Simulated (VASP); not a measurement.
# Ru2C (P6/mmm) in VASP: single point with PBE

Aim: the single point of Ru2C with PBE.

Program: VASP 6.6.1. These are calculated values, not measurements. Logs are shortened: lines on timing, memory, paths and dates and some standing lists are left out, and cuts for length are marked.

## 1. The cell of the first run

It takes space group P6/mmm (No. 191, hexagonal). Conventional cell: a = 4.076 Å, b = 4.076 Å, c = 2.637 Å, α = 90.00°, β = 90.00°, γ = 120.00°. Ru (site symmetry -6m2) has 5 Ru at 2.35 to 2.64 Å and 6 C at 2.70 Å within 3.1 Å. C (site symmetry 6/mmm) has 2 C at 2.64 Å and 12 Ru at 2.70 Å within 3.5 Å.

## 2. Single point, PBE

The input, INCAR:

```
ALGO = Normal
EDIFF = 1E-6
ENCUT = 700
GGA = PE
GGA_COMPAT = False
ISIF = 2
ISMEAR = 0
LASPH = True
LCHARG = True
LELF = True
LREAL = False
LVHAR = True
LWAVE = False
NBANDS = 25
NELM = 120
PREC = Accurate
SIGMA = 0.1
```

The input, KPOINTS:

```
k-points
0
Gamma
  12 12 18
```

The input, POSCAR:

```
Ru2C
1.0
    4.0762844549      0.0000000000      0.0000000000
   -2.0381422275      3.5301658910      0.0000000000
    0.0000000000      0.0000000000      2.6366019967
Ru C
2 1
Direct
    0.3333333333      0.6666666667      0.5000000000
    0.6666666667      0.3333333333      0.5000000000
    0.0000000000      0.0000000000      0.0000000000
```

Potentials or basis: VASP PAW PBE potentials, release 64 (Ru_sv, C).

Launch:

```bash
> cat potpaw_PBE.64/Ru_sv/POTCAR potpaw_PBE.64/C/POTCAR > POTCAR
> mpirun -np 1 vasp_std > vasp.out
```

OUTCAR:

```text
EDIFF = 1E-6
   ENCUT = 700
   GGA = PE
   ISIF = 2
   ISMEAR = 0
   LASPH = True
   LREAL = False
   NELM = 120
   PREC = Accurate

 ion  position               nearest neighbor table
   1  0.333  0.667  0.500-   2 2.35   2 2.35   2 2.35
   2  0.667  0.333  0.500-   1 2.35   1 2.35   1 2.35
   3  0.000  0.000  0.000-

  LATTYP: Found a hexagonal cell.
 ALAT       =     4.0762844549
 C/A-ratio  =     0.6468150164

  Lattice vectors:

 A1 = (   4.0762844549,   0.0000000000,   0.0000000000)
 A2 = (  -2.0381422275,   3.5301658910,   0.0000000000)
 A3 = (   0.0000000000,   0.0000000000,   2.6366019967)

Analysis of symmetry for initial positions (statically):
=====================================================================
 Subroutine PRICEL returns:
 Original cell was already a primitive cell.

 Routine SETGRP: Setting up the symmetry group for a
 hexagonal supercell.

 Subroutine GETGRP returns: Found 24 space group operations
 (whereof 24 operations were pure point group operations)
 out of a pool of 24 trial point group operations.

The static configuration has the point symmetry D_6h.

Analysis of symmetry for dynamics (positions and initial velocities):
=====================================================================
 Subroutine PRICEL returns:
 Original cell was already a primitive cell.

 Routine SETGRP: Setting up the symmetry group for a
 hexagonal supercell.

 Subroutine GETGRP returns: Found 24 space group operations
 (whereof 24 operations were pure point group operations)
 out of a pool of 24 trial point group operations.

The dynamic configuration has the point symmetry D_6h.

 Subroutine INISYM returns: Found 24 space group operations
 (whereof 24 operations are pure point group operations),
 and found     1 'primitive' translations

----------------------------------------------------------------------------------------

                                     Primitive cell

  volume of cell :      37.9406

  direct lattice vectors                    reciprocal lattice vectors
     4.076284455  0.000000000  0.000000000     0.245321447  0.141636403  0.000000000
    -2.038142227  3.530165891  0.000000000     0.000000000  0.283272807  0.000000000
     0.000000000  0.000000000  2.636601997     0.000000000  0.000000000  0.379276054

  length of vectors
     4.076284455  4.076284455  2.636601997     0.283272807  0.283272807  0.379276054

  position of ions in fractional coordinates (direct lattice)
     0.333333333  0.666666667  0.500000000
     0.666666667  0.333333333  0.500000000
     0.000000000  0.000000000  0.000000000

  ion indices of the primitive-cell ions
   primitive index   ion index
                 1           1
                 2           2
                 3           3

----------------------------------------------------------------------------------------

 KPOINTS: k-points

Automatic generation of k-mesh.
 Grid dimensions read from file:
 generate k-points for:   12   12   18

 Generating k-lattice:

  Cartesian coordinates                     Fractional coordinates (reciprocal lattice)
     0.020443454  0.011803034  0.000000000     0.083333333 -0.000000000  0.000000000
     0.000000000  0.023606067  0.000000000     0.000000000  0.083333333  0.000000000
     0.000000000  0.000000000  0.021070892     0.000000000  0.000000000  0.055555556

  Length of vectors
     0.023606067  0.023606067  0.021070892

  Shift w.r.t. Gamma in fractional coordinates (k-lattice)
     0.000000000  0.000000000  0.000000000

 Subroutine IBZKPT returns following result:
 ===========================================

 Found    190 irreducible k-points:

 Following reciprocal coordinates:
            Coordinates               Weight
  0.000000  0.000000  0.000000      1.000000
  0.083333 -0.000000  0.000000      6.000000
  0.166667 -0.000000  0.000000      6.000000
  0.250000 -0.000000  0.000000      6.000000
  0.333333 -0.000000  0.000000      6.000000
  0.416667 -0.000000  0.000000      6.000000
[... 16 lines left out ...]
  0.250000 -0.000000  0.055556     12.000000
  0.333333 -0.000000  0.055556     12.000000
 [... further k-points ...]
   k-points           NKPTS =    190   k-points in BZ     NKDIM =    190   number of bands    NBANDS=     25
   number of dos      NEDOS =    301   number of ions     NIONS =      3
   total plane-waves  NPLWV =  31104
   dimension x,y,z NGX =    36 NGY =   36 NGZ =   24
   dimension x,y,z NGXF=    72 NGYF=   72 NGZF=   48
   ions per type =               2   1
   NGX,Y,Z   is equivalent  to a cutoff of  14.68, 14.68, 15.13 a.u.
   NGXF,Y,Z  is equivalent  to a cutoff of  29.36, 29.36, 30.27 a.u.
 SYSTEM =  unknown system
   PREC   = accura    normal or accurate (medium, high low for compatibility)
   ISTART =      0    job   : 0-new  1-cont  2-samecut
   ICHARG =      2    charge: 1-file 2-atom 10-const
   ISPIN  =      1    spin polarized calculation?
   LNONCOLLINEAR =      F non collinear calculations
   LSORBIT =      F    spin-orbit coupling
   LASPH  =      T    aspherical Exc in radial PAW
   ENCUT  =  700.0 eV  51.45 Ry    7.17 a.u.   8.79  8.79  5.69*2*pi/ulx,y,z
   NELM   =    120;   NELMIN=  2; NELMDL= -5     # of ELM steps
   EDIFF  = 0.1E-05   stopping-criterion for ELM
   LREAL  =      F    real-space projection
   EDIFFG = 0.1E-04   stopping-criterion for IOM
   NSW    =      0    number of steps for IOM
   IBRION =     -1    ionic relax: 0-MD 1-quasi-New 2-CG
   NFREE  =      0    steps in history (QN), initial steepest desc. (CG)
   ISIF   =      2    stress and relaxation
   ISYM   =      2    0-nonsym 1-usesym 2-fastsym
   POTIM  = 0.5000    time-step for ionic-motion
   TEBEG  =    0.0;   TEEND  =   0.0 temperature during run
   PSTRESS=    0.0 pullay stress
   NELECT =      36.0000    total number of electrons
   NUPDOWN=      -1.0000    fix difference up-down
   EMIN   =  10.00;   EMAX   =-10.00  energy-range for DOS
   EFERMI =   0.00;   METHOD = LEGACY
   ISMEAR =     0;   SIGMA  =   0.10  broadening in eV -4-tet -1-fermi 0-gaus
   EFERMI_NEDOS =   21; number of points for ismear=-14 and -15
   IALGO  =     38    algorithm
   IMIX   =      4    mixing-type and parameters
     AMIX     =   0.40;   BMIX     =  1.00
     AMIX_MAG =   1.60;   BMIX_MAG =  1.00
  volume/ion in A,a.u.               =      12.65        85.35
  Fermi-wavevector in a.u.,A,eV,Ry     =   1.608697  3.039997 35.210603  2.587906
  Thomas-Fermi vector in A             =   2.704525
   LORBIT       =      0    0 simple, 1 ext, 2 COOP (PROOUT), +10 PAW based schemes
   GGA     = PE    functional components
   LHFCALC =     F    Hartree Fock is set to
   AEXX    =    0.0000 exact exchange contribution
   IVDW    =     0    specifies the selected vdW correction
   LEPSILON=     F    determine dielectric tensor
   LRPA    =     F    only Hartree local field effects (RPA)
 non-spin polarized calculation
 Gauss-broadening in eV      SIGMA  =   0.10
  energy-cutoff  :      700.00
  volume of cell :       37.94
 maximum number of plane-waves:      1619
 NGX is ok and might be reduce to    36

 number of electron      35.9999993 magnetization

 Free energy of the ion-electron system (eV)
  ---------------------------------------------------
  ext. energy  EPLUGINS =         0.00000000
  ---------------------------------------------------
  free energy    TOTEN  =       -21.78768386 eV

  energy without entropy =      -21.77016481  energy(sigma->0) =      -21.77892433

 E-fermi :  12.0648     XC(G=0): -13.2272

 val. band max:       12.0635959025   @ k =   0.5000  -0.0000   0.2778
 cond. band min:      12.0706512001   @ k =   0.4167   0.1667   0.1111
 fundamental gap:      0.0070552976
 Fermi energy:        12.0648206366

 k-point     1 :       0.0000    0.0000    0.0000
  band No.  band energies     occupation
      1     -61.1895      2.00000
      2     -60.7921      2.00000
      3     -31.7105      2.00000
      4     -31.7105      2.00000
      5     -30.6602      2.00000
      6     -30.5257      2.00000
[... 17 lines left out ...]
     24      18.5827      0.00000
     25      18.5827      0.00000

 k-point     2 :       0.0833   -0.0000    0.0000
  band No.  band energies     occupation
      1     -61.1836      2.00000
      2     -60.7983      2.00000
      3     -31.7177      2.00000
      4     -31.6959      2.00000
      5     -30.6560      2.00000
      6     -30.5409      2.00000
[... 17 lines left out ...]
     24      18.6631      0.00000
     25      18.7863      0.00000

 k-point     3 :       0.1667   -0.0000    0.0000
  band No.  band energies     occupation
      1     -61.1665      2.00000
      2     -60.8161      2.00000
      3     -31.7372      2.00000
      4     -31.6539      2.00000
      5     -30.6438      2.00000
      6     -30.5843      2.00000
[... 17 lines left out ...]
     24      18.8046      0.00000
     25      19.3355      0.00000

 k-point     4 :       0.2500   -0.0000    0.0000
  band No.  band energies     occupation
      1     -61.1399      2.00000
      2     -60.8438      2.00000
      3     -31.7626      2.00000
      4     -31.5906      2.00000
      5     -30.6494      2.00000
      6     -30.6248      2.00000
[... 17 lines left out ...]
     24      18.8874      0.00000
     25      20.1106      0.00000
[... 477 lines left out ...]
 k-point    22 :       0.1667   -0.0000    0.0556
  band No.  band energies     occupation
      1     -61.1643      2.00000
      2     -60.8141      2.00000
      3     -31.7347      2.00000
      4     -31.6515      2.00000
      5     -30.6651      2.00000
      6     -30.5824      2.00000
[... 17 lines left out ...]
     24      18.9175      0.00000
     25      19.4901      0.00000

 k-point    23 :       0.2500   -0.0000    0.0556
  band No.  band energies     occupation
      1     -61.1377      2.00000
      2     -60.8417      2.00000
      3     -31.7602      2.00000
      4     -31.5882      2.00000
      5     -30.6499      2.00000
      6     -30.6436      2.00000
[... 17 lines left out ...]
     24      18.9333      0.00000
     25      20.2152      0.00000

 k-point    24 :       0.3333   -0.0000    0.0556
  band No.  band energies     occupation
      1     -61.1049      2.00000
      2     -60.8756      2.00000
      3     -31.7845      2.00000
      4     -31.5149      2.00000
      5     -30.7229      2.00000
      6     -30.6221      2.00000
[... 17 lines left out ...]
     24      18.9029      0.00000
     25      21.0391      0.00000

 [... further k-points ...]

------------------------ aborting loop because EDIFF is reached ----------------------------------------

  FORCE on cell =-STRESS in cart. coord.  units (eV):
  Direction    XX          YY          ZZ          XY          YZ          ZX
  --------------------------------------------------------------------------------------
  -------------------------------------------------------------------------------------
  Total       -0.0686122     -0.0686122     -0.0467823      0.0000000      0.0000000      0.0000000
  in kB       -2.8973973     -2.8973973     -1.9755482      0.0000000      0.0000000      0.0000000
  external PRESSURE =      -2.5901143 kB  Pullay stress =       0.0000000 kB

 VOLUME and BASIS-vectors are now :
 -----------------------------------------------------------------------------
  energy-cutoff  :      700.00
  volume of cell :       37.94
      direct lattice vectors                 reciprocal lattice vectors
     4.076284455  0.000000000  0.000000000     0.245321447  0.141636403  0.000000000
    -2.038142227  3.530165891  0.000000000     0.000000000  0.283272807  0.000000000
     0.000000000  0.000000000  2.636601997     0.000000000  0.000000000  0.379276054

 POSITION                                       TOTAL-FORCE (eV/Angst)
 -----------------------------------------------------------------------------------
     -0.00000      2.35344      1.31830         0.000000     -0.000000      0.000000
      2.03814      1.17672      1.31830        -0.000000      0.000000     -0.000000
      0.00000      0.00000      0.00000        -0.000000      0.000000     -0.000000
 -----------------------------------------------------------------------------------
    total drift:                                0.000000      0.000000     -0.000000

  FREE ENERGIE OF THE ION-ELECTRON SYSTEM (eV)
  ---------------------------------------------------
  free  energy   TOTEN  =       -21.7876838585 eV

  energy  without entropy=      -21.7701648100  energy(sigma->0) =      -21.77892433
```

Run time: 4.1 min. Hardware: 1 thread of AMD EPYC 7R43 (Zen 3), shared host; peak memory 0.32 GiB.

Results:

- Free energy: -21.7877 eV
- Pressure: -0.3 GPa
- Band gap on the k mesh: zero (bands 18 and 19 overlap by 1.35 eV)

Levels at points of the mesh, in eV from the Fermi level:
| k point | band 15 | band 16 | band 17 | band 18 | band 19 | band 20 | band 21 | band 22 |
| --- | --- | --- | --- | --- | --- | --- | --- | --- |
| (0.00, 0.00, 0.00) | -2.74 | -1.43 | -1.43 | -0.41 | 0.93 | 0.93 | 2.36 | 2.60 |
| (0.50, 0.00, 0.00) | -2.08 | -1.75 | -1.51 | 0.36 | 0.45 | 0.70 | 1.37 | 3.27 |
| (0.00, 0.00, 0.50) | -2.16 | -2.16 | -2.15 | -2.15 | 0.24 | 2.58 | 2.58 | 2.97 |
| (0.50, 0.00, 0.50) | -2.80 | -2.48 | -0.62 | 0.72 | 0.97 | 1.83 | 2.26 | 2.57 |
